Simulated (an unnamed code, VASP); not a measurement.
One calculation of GaGeO4, two programs

```
CELL_PARAMETERS angstrom
5.55158 0.00000 0.00000
-2.77579 4.80781 0.00000
0.00000 0.00000 2.72726
ATOMIC_POSITIONS crystal
Ga 0.00000 0.00000 0.00000
Ge 0.33333 0.66667 0.00000
O 0.66667 0.33333 0.00000
O 0.47988 0.95976 0.50000
O 0.04024 0.52012 0.50000
O 0.47988 0.52012 0.50000
```

Change from the starting cell: species swapped into the PrMnNi4 type (P-6m2, No. 187).

Alike in both runs: task relaxation of cell and atoms; functional PBE; k mesh 12 × 12 × 14; occupations gaussian, width 0.1 eV; no spin polarisation.

|  | VASP | unnamed code |
| --- | --- | --- |
| version | VASP 6.6.1 | unnamed code |
| potentials or method | VASP PAW PBE potentials, release 64 (Ga_d, Ge_d, O) | scalar-relativistic, plane waves, PAW |
| plane-wave cutoff (eV) | 600 | 420 |
| valence electrons in the cell | 51 | 51 |

|  | VASP | unnamed code | unnamed code less VASP |
| --- | --- | --- | --- |
| gap on the k mesh at the Fermi level, each at its own relaxed structure (eV) | none | none | - |
| relaxed volume (Å³/atom) | 12.10 | 12.12 | +0.021 |
| relaxed length of the cell vector where the two differ most in proportion (Å) | 5.551 | 5.560 | +0.0082 |

A gap of «none» marks a metal or a gap that the smearing closes.

How long it took:

- unnamed code: 290 s of wall time on 1 thread of an Intel Xeon at 2.5 GHz (Skylake/Cascade Lake), started by `dft run input.yaml --threads 1 --pin off --max-ram 2560MiB --backend cpu --events-out ev --progress --plain --runs-dir out`.

Each time is that of a single run on a host shared with other jobs, which can slow it. The unnamed code's time covers its whole relaxation, of 4 steps. The unnamed code was a development build. These times show the scale of the cost.
